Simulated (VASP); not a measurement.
# CdTe (F-43m) in VASP: relaxation of cell and atoms with LDA

Aim: the relaxation of cell and atoms of CdTe with LDA.

All numbers are computed with VASP 6.6.1; they aren't measurements. Logs are shortened: lines on timing, memory, paths and dates and some standing lists are left out, and cuts for length are marked.

## 1. The cell of the first run

It takes space group F-43m (No. 216, cubic). The conventional cell has a = 6.410 Å, b = 6.410 Å, c = 6.410 Å, α = 90.00°, β = 90.00°, γ = 90.00°. Within 3.7 Å of Cd (site symmetry -43m) lie 4 Te at 2.78 Å. Within 3.7 Å of Te (site symmetry -43m) lie 4 Cd at 2.78 Å.

## 2. Relaxation of cell and atoms, LDA

Contents of INCAR:

```
ALGO     = Normal         # electronic algorithm
EDIFF    = 1E-6           # SCF threshold, eV
EDIFFG   = -0.002         # ionic threshold
ENCUT    = 600            # plane-wave cutoff, eV
IBRION   = 2              # ionic algorithm
ISIF     = 3              # what is computed and relaxed
ISMEAR   = -1             # smearing method
LASPH    = T              # aspherical terms in the spheres
LCHARG   = F              # write CHGCAR
LREAL    = F              # projectors in reciprocal space
LWAVE    = F              # write WAVECAR
NELM     = 60             # most SCF steps
NSW      = 100            # ionic steps
PREC     = Accurate       # precision mode
SIGMA    = 0.08           # smearing width, eV
```

Contents of KPOINTS:

```
k-points
0
Gamma
  14 14 14
```

Contents of POSCAR:

```
CdTe
1.0
    0.0000000000      3.2050000000      3.2050000000
    3.2050000000      0.0000000000      3.2050000000
    3.2050000000      3.2050000000      0.0000000000
Cd Te
1 1
Direct
    0.0000000000      0.0000000000      0.0000000000
    0.7500000000      0.7500000000      0.7500000000
```

Potentials or basis: VASP PAW LDA potentials, release 64 (Cd, Te).

Command:

```bash
> cat potpaw_LDA.64/Cd/POTCAR potpaw_LDA.64/Te/POTCAR > POTCAR
> mpirun -np 1 vasp_std > vasp.out
```

OUTCAR:

```text
EDIFF = 1E-6
   EDIFFG = -0.002
   ENCUT = 600
   IBRION = 2
   ISIF = 3
   ISMEAR = -1
   LASPH = T
   LREAL = F
   NELM = 60
   NSW = 100
   PREC = Accurate

 ion  position               nearest neighbor table
   1  0.000  0.000  0.000-   2 2.78   2 2.78   2 2.78   2 2.78
   2  0.750  0.750  0.750-   1 2.78   1 2.78   1 2.78   1 2.78

  LATTYP: Found a face centered cubic cell.
 ALAT       =     6.4100000000

  Lattice vectors:

 A1 = (   0.0000000000,   3.2050000000,   3.2050000000)
 A2 = (   3.2050000000,   0.0000000000,   3.2050000000)
 A3 = (   3.2050000000,   3.2050000000,   0.0000000000)

Analysis of symmetry for initial positions (statically):
=====================================================================
 Subroutine PRICEL returns:
 Original cell was already a primitive cell.

 Routine SETGRP: Setting up the symmetry group for a
 face centered cubic supercell.

 Subroutine GETGRP returns: Found 24 space group operations
 (whereof 24 operations were pure point group operations)
 out of a pool of 48 trial point group operations.

The static configuration has the point symmetry T_d .

Analysis of symmetry for dynamics (positions and initial velocities):
=====================================================================
 Subroutine PRICEL returns:
 Original cell was already a primitive cell.

 Routine SETGRP: Setting up the symmetry group for a
 face centered cubic supercell.

 Subroutine GETGRP returns: Found 24 space group operations
 (whereof 24 operations were pure point group operations)
 out of a pool of 48 trial point group operations.

The dynamic configuration has the point symmetry T_d .

 Subroutine INISYM returns: Found 24 space group operations
 (whereof 24 operations are pure point group operations),
 and found     1 'primitive' translations

----------------------------------------------------------------------------------------

                                     Primitive cell

  volume of cell :      65.8437

  direct lattice vectors                    reciprocal lattice vectors
     0.000000000  3.205000000  3.205000000    -0.156006240  0.156006240  0.156006240
     3.205000000  0.000000000  3.205000000     0.156006240 -0.156006240  0.156006240
     3.205000000  3.205000000  0.000000000     0.156006240  0.156006240 -0.156006240

  length of vectors
     4.532554467  4.532554467  4.532554467     0.270210734  0.270210734  0.270210734

  position of ions in fractional coordinates (direct lattice)
[... 101 lines left out ...]
  Fermi-wavevector in a.u.,A,eV,Ry     =   1.062497  2.007828 15.359610  1.128899
  Thomas-Fermi vector in A             =   2.197950
   LORBIT       =      0    0 simple, 1 ext, 2 COOP (PROOUT), +10 PAW based schemes
   GGA     = CA    functional components
   LHFCALC =     F    Hartree Fock is set to
   AEXX    =    0.0000 exact exchange contribution
   IVDW    =     0    specifies the selected vdW correction
   LEPSILON=     F    determine dielectric tensor
   LRPA    =     F    only Hartree local field effects (RPA)
 conjugate gradient relaxation of ions
 non-spin polarized calculation
  energy-cutoff  :      600.00
  volume of cell :       65.84
 maximum number of plane-waves:      2214
   NGX = 19   NGY = 19   NGZ = 19

--------------------------------------- Ionic step        1  -------------------------------------------

 number of electron      17.9999995 magnetization

 Free energy of the ion-electron system (eV)
  ---------------------------------------------------
  ext. energy  EPLUGINS =         0.00000000
  ---------------------------------------------------
  free energy    TOTEN  =        -6.05189411 eV

  energy without entropy =       -6.05183724  energy(sigma->0) =       -6.05186568

------------------------ aborting loop because EDIFF is reached ----------------------------------------

  FORCE on cell =-STRESS in cart. coord.  units (eV):
  Direction    XX          YY          ZZ          XY          YZ          ZX
  --------------------------------------------------------------------------------------
  -------------------------------------------------------------------------------------
  Total        0.0839278      0.0839278      0.0839278      0.0000000      0.0000000      0.0000000
  in kB        2.0422189      2.0422189      2.0422189      0.0000000      0.0000000      0.0000000
  external PRESSURE =       2.0422189 kB  Pullay stress =       0.0000000 kB
[... 59 lines left out ...]
--------------------------------------- Ionic step        3  -------------------------------------------

 number of electron      17.9999995 magnetization

 Free energy of the ion-electron system (eV)
  ---------------------------------------------------
  ext. energy  EPLUGINS =         0.00000000
  ---------------------------------------------------
  free energy    TOTEN  =        -6.05208039 eV

  energy without entropy =       -6.05201905  energy(sigma->0) =       -6.05204972

 E-fermi :   2.8757     XC(G=0):  -9.0702

 val. band max:        2.4211722590   @ k =   0.0000   0.0000   0.0000
 cond. band min:       3.0611606422   @ k =   0.0000   0.0000   0.0000
 fundamental gap:      0.6399883831
 Fermi energy:         2.8757236280

 k-point     1 :       0.0000    0.0000    0.0000
  band No.  band energies     occupation
      1      -8.9867      2.00000
      2      -5.9722      2.00000
      3      -5.9722      2.00000
      4      -5.9722      2.00000
      5      -5.6862      2.00000
      6      -5.6862      2.00000
      7       2.4212      1.99321
      8       2.4212      1.99321
      9       2.4212      1.99321
     10       3.0612      0.17929
     11       6.9034      0.00000
     12       6.9034      0.00000
     13       6.9034      0.00000
[... 354 lines left out ...]
  band No.  band energies     occupation
      1      -8.7293      2.00000
      2      -5.9182      2.00000
      3      -5.9076      2.00000
      4      -5.7776      2.00000
      5      -5.6762      2.00000
      6      -5.6750      2.00000
      7      -0.4283      2.00000
      8       1.4909      2.00000
      9       1.5121      2.00000
     10       5.0972      0.00000
     11       6.2745      0.00000
     12       7.9840      0.00000
     13       8.2221      0.00000

 [... further k-points ...]

------------------------ aborting loop because EDIFF is reached ----------------------------------------

  FORCE on cell =-STRESS in cart. coord.  units (eV):
  Direction    XX          YY          ZZ          XY          YZ          ZX
  --------------------------------------------------------------------------------------
  -------------------------------------------------------------------------------------
  Total       -0.0026613     -0.0026613     -0.0026613      0.0000000      0.0000000     -0.0000000
  in kB       -0.0644621     -0.0644621     -0.0644621      0.0000000      0.0000000     -0.0000000
  external PRESSURE =      -0.0644621 kB  Pullay stress =       0.0000000 kB
[... 17 lines left out ...]
  FREE ENERGIE OF THE ION-ELECTRON SYSTEM (eV)
  ---------------------------------------------------
  free  energy   TOTEN  =        -6.0520803874 eV

  energy  without entropy=       -6.0520190484  energy(sigma->0) =       -6.05204972

 reached required accuracy - stopping structural energy minimisation
```

CONTCAR:

```text
CdTe
   1.00000000000000
     0.0000000000000000    3.2098687346930541    3.2098687346930541
     3.2098687346930541   -0.0000000000000000    3.2098687346930541
     3.2098687346930541    3.2098687346930541    0.0000000000000000
  Cd              Te
     1     1
Direct
     0.0000000000000000    0.0000000000000000    0.0000000000000000
     0.7500000000000000    0.7500000000000000    0.7500000000000000

  0.00000000E+00  0.00000000E+00  0.00000000E+00
  0.00000000E+00  0.00000000E+00  0.00000000E+00
```

It took 65 s on 1 thread of Intel Xeon 6975P-C (Granite Rapids), shared host; peak memory 0.27 GiB.

Results:

| Item | Value |
| --- | --- |
| Free energy | -6.0521 eV |
| Relaxed volume | 33.07 Å³/atom |
| Relaxed cell | a = 4.539 Å, b = 4.539 Å, c = 4.539 Å, α = 60.00°, β = 60.00°, γ = 60.00° |
| Space group after relaxing (to 0.1 Å) | F-43m (No. 216) |
| Energy gained by relaxing | 0.1 meV/atom |
| Ionic steps | 3 |
| Pressure after relaxing | 0.0 GPa |
| Band gap on the k mesh | 0.64 eV |

The path:
```csv
step,energy change (eV),largest force (eV/Å),pressure (GPa),volume (Å³)
1,0.0000,0.0000,0.20,65.84
2,-0.0002,0.0000,-0.05,66.24
3,-0.0002,0.0000,-0.01,66.14
```

Final structure:
```
CELL_PARAMETERS angstrom
0.00000 3.20987 3.20987
3.20987 0.00000 3.20987
3.20987 3.20987 0.00000
ATOMIC_POSITIONS crystal
Cd 0.00000 0.00000 0.00000
Te 0.75000 0.75000 0.75000
```

Levels at points of the mesh, in eV from the valence-band top:
```
           k point  band 6  band 7  band 8  band 9  band 10  band 11  band 12  band 13
(0.00, 0.00, 0.00)   -8.11    0.00    0.00    0.00     0.64     4.48     4.48     4.48
(0.50, 0.00, 0.00)   -7.74   -4.66   -0.83   -0.83     1.69     5.08     5.08     6.88
(0.50, 0.50, 0.00)   -7.59   -4.52   -1.99   -1.99     2.38     2.55     8.80     9.13
```

Caveat: semilocal functionals underestimate gaps, and a narrow one can read as zero; spin-orbit coupling is left out, which moves the levels of the heavy elements.
